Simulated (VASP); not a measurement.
Ni:

```
CELL_PARAMETERS angstrom
0.00000 1.76194 1.76194
-1.76194 1.76194 0.00000
-3.52387 -3.52387 3.52387
ATOMIC_POSITIONS crystal
Ni 0.00000 0.00000 0.00000
Ni 0.33333 0.33333 0.33333
Ni 0.66667 0.66667 0.66667
```

Base run:

- Program: VASP 6.6.1
- Functional: LDA
- Potentials or basis: VASP PAW LDA potentials, release 64 (Ni)
- Cutoff: 520 eV
- k mesh: 14 × 14 × 5
- Occupations: fermi-dirac, width 0.1 eV
- Spin: no spin polarisation

Its results: band gap on the k mesh zero (band 15 reaches 8.95 eV, above the bottom of band 16 at 8.19 eV); pressure -18.1 GPa.

Q: The run is repeated on the same cell with these changes: occupations from fermi-dirac, width 0.1 eV to methfessel-paxton, width 0.001 eV. What comes out?

A: Band gap on the k mesh zero (band 15 reaches 8.95 eV, above the bottom of band 16 at 8.19 eV); pressure -18.9 GPa.

Caveats: the run has no spin polarisation.

Cost: of two timed runs behind this (LDA single point; inputs of 3 atoms), the shorter needed 87 s of wall time and the longer 1.9 min, on one MPI rank of AMD EPYC 7R43 (Zen 3). Launch command: `mpirun -np 1 vasp_std > vasp.out`. The hosts were shared, so the times are rough.
